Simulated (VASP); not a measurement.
Write the native input for VASP 6.6.1 that does the following.

```
Task                   : relaxation of cell and atoms
Functional             : PBE
Potentials or basis    : VASP PAW PBE potentials, release 64 (Hf_pv, Pb_d, O)
Cutoff                 : 600 eV
k mesh                 : 6 × 6 × 4
Occupations            : gaussian, width 0.1 eV
Spin                   : no spin polarisation
Dipole correction      : no
Further INCAR settings : ALGO = Normal; EDIFF = 1e-06; IBRION = 2; EDIFFG = -0.04; NSW = 90; ISIF = 3
```

The structure of HfPb4O lies in POSCAR:

```
HfPb4O
1.0
    4.9579283700      0.0000000000      0.0000000000
   -2.4789641900      4.2936919200      0.0000000000
    0.0000000000      0.0000000000      6.9567938500
Hf Pb O
1 4 1
Direct
    0.0000000000      0.0000000000      0.0000000000
    0.3333333300      0.6666666700      0.8041344900
    0.3333333300      0.6666666700      0.1958655100
    0.6666666700      0.3333333300      0.1958655100
    0.6666666700      0.3333333300      0.8041344900
    0.0000000000      0.0000000000      0.5000000000
```

The cell was generated, and may not be a known phase.

One way to write it, as run:

INCAR

```
  PREC = Accurate
  ENCUT = 600
  EDIFF = 1E-6
  ISMEAR = 0
  SIGMA = 0.1
  LREAL = F
  LASPH = T
  NELM = 80
  ALGO = Normal
  ISIF = 3
  LWAVE = F
  LCHARG = F
  GGA = PE
  IBRION = 2
  NSW = 90
  EDIFFG = -0.04
```

KPOINTS

```
Automatic mesh
0
Gamma
  6 6 4
```

Potentials or basis: VASP PAW PBE potentials, release 64 (Hf_pv, Pb_d, O).

The run is started by

```console
$ cat potpaw_PBE.64/Hf_pv/POTCAR potpaw_PBE.64/Pb_d/POTCAR potpaw_PBE.64/O/POTCAR > POTCAR
$ mpirun -np 1 vasp_std > vasp.out
```

It gave:

```json
{
  "Relaxed volume": "25.16 Å³/atom",
  "Relaxed cell": "a = 5.410 Å, b = 5.410 Å, c = 5.956 Å, α = 90.00°, β = 90.00°, γ = 120.00°",
  "Space group after relaxing (to 0.1 Å)": "P6/mmm (No. 191)",
  "Energy gained by relaxing": "634.4 meV/atom",
  "Ionic steps": "17",
  "Pressure after relaxing": "-0.1 GPa",
  "Largest force after relaxing": "0.009 eV/Å",
  "Band gap on the k mesh": "zero (bands 36 and 37 overlap by 0.64 eV)"
}
```

Caveat: spin-orbit coupling is left out, which moves the levels of the heavy elements.

Run time: 23 min on 1 thread of Intel(R) Xeon(R) 6975P-C (Granite Rapids) (shared host), peak memory 0.4 GiB.
